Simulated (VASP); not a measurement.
Here is a VASP 6.6.1 calculation.

INCAR

```
ALGO = Normal
EDIFF = 1E-7
EDIFFG = -0.01
ENCUT = 500
GGA = PS
GGA_COMPAT = False
IBRION = 2
ISIF = 3
ISMEAR = 0
IVDW = 12
LASPH = True
LCHARG = False
LREAL = False
LWAVE = False
NELM = 120
NELMIN = 4
NSW = 50
PREC = Accurate
SIGMA = 0.1
```

Contents of KPOINTS:

```
k-points
0
Gamma
  8 8 8
```

The input POSCAR:

```
BaZn
1.0
    4.0785133400      0.0000000000      0.0000000000
    0.0000000000      4.0785133400      0.0000000000
    0.0000000000      0.0000000000      4.0785133400
Ba Zn
1 1
Direct
    0.0000000000      0.0000000000      0.0000000000
    0.5000000000      0.5000000000      0.5000000000
```

Potentials or basis: VASP PAW PBE potentials, release 64 (Ba_sv, Zn).

Run with:

```sh
$ cat potpaw_PBE.64/Ba_sv/POTCAR potpaw_PBE.64/Zn/POTCAR > POTCAR
$ mpirun -np 1 vasp_std > vasp.out
```

(1) What does it give for the dispersion energy per atom?

(2) Estimate the space group after relaxing (to 0.1 Å).

(3) What does it give for the relaxed cell?

## Answers

(1) -0.339 eV.

(2) Pm-3m (No. 221).

(3) a = 3.915 Å, b = 3.915 Å, c = 3.915 Å, α = 90.00°, β = 90.00°, γ = 90.00°.

The PBEsol+D3(BJ) cell relaxation behind this (2 atoms in its input) took 1.7 min on one MPI rank of Intel Xeon 8481C. The host was shared with other jobs.
